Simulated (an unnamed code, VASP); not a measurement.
## Zn2Se3 in VASP and in the unnamed code

```
CELL_PARAMETERS angstrom
6.25238 0.00000 0.00000
0.00000 6.25238 0.00000
0.00000 0.00000 6.25238
ATOMIC_POSITIONS crystal
Zn 0.25000 0.25000 0.25000
Zn 0.25000 0.75000 0.75000
Zn 0.75000 0.75000 0.25000
Zn 0.75000 0.25000 0.75000
Se 0.00000 0.50000 0.50000
Se 0.00000 0.50000 0.00000
Se 0.50000 0.00000 0.50000
Se 0.00000 0.00000 0.50000
Se 0.50000 0.00000 0.00000
Se 0.50000 0.50000 0.00000
```

Alike in both runs: task single point; functional PBE; k mesh 4 × 4 × 4; occupations gaussian, width 0.1 eV; no spin polarisation.

```csv
,VASP,unnamed code
version,VASP 6.6.1,unnamed code
potentials or method,"VASP PAW PBE potentials, release 64 (Zn, Se)","scalar-relativistic, plane waves, PAW"
plane-wave cutoff (eV),500,420
valence electrons in the cell,84,144
```

The unnamed code gave:

```
gap on the k mesh at the Fermi level (eV) : none
pressure (GPa)                            : -0.7
```

Q: What did VASP give for the same quantities?

A: gap on the k mesh at the Fermi level (eV): none; pressure (GPa): -0.6.

A gap of «none» marks a metal or a gap that the smearing closes. VASP's potentials hold 84 valence electrons a cell and the unnamed code's 144, so a difference there can come from the potentials and not from the codes.

Time and hardware:

- unnamed code: 6.6 s of wall time on 1 thread of an Intel Xeon 6975P-C (Granite Rapids), started by `dft run input.yaml --threads 1 --pin off --max-ram 2560MiB --backend cpu --events-out ev --progress --plain --runs-dir out`.

Each run was timed once on a host shared with other jobs, which can slow it. A run may also have computed things that aren't shown. The unnamed code was a development build.
